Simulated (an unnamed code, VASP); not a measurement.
# One calculation of Ni, two programs

```
Ni
1.0
     4.43981    0.00000    0.00000
     0.00000    4.43981    0.00000
     0.00000    0.00000    4.43981
Ni
8
Direct
  0.00000 0.00000 0.00000
  0.50000 0.50000 0.50000
  0.25000 0.00000 0.50000
  0.75000 0.00000 0.50000
  0.50000 0.25000 0.00000
  0.50000 0.75000 0.00000
  0.00000 0.50000 0.25000
  0.00000 0.50000 0.75000
```

Alike in both runs: task relaxation of cell and atoms; functional LDA; k mesh 6 × 6 × 6; occupations fermi-dirac, width 0.1 eV; no spin polarisation.

|  | VASP | unnamed code |
| --- | --- | --- |
| version | VASP 6.6.1 | unnamed code |
| potentials or method | VASP PAW LDA potentials, release 64 (Ni) | plane waves (420 eV) with PAW, scalar-relativistic |
| plane-wave cutoff (eV) | 600 | 420 |
| valence electrons in the cell | 80 | 144 |

|  | VASP | unnamed code | unnamed code less VASP |
| --- | --- | --- | --- |
| relaxed volume (Å³/atom) | 10.24 | 10.23 | -0.016 |
| relaxed length of the cell vector where the two differ most in proportion (Å) | 4.343 | 4.341 | -0.0023 |

The unnamed code warns that its potentials were made for another functional, while VASP's fit it. LDA's correlation is that of Perdew and Zunger in VASP and of Perdew and Wang (1992) in the unnamed code. VASP's potentials hold 80 valence electrons a cell and the unnamed code's 144, so a difference there can come from the potentials and not from the codes.
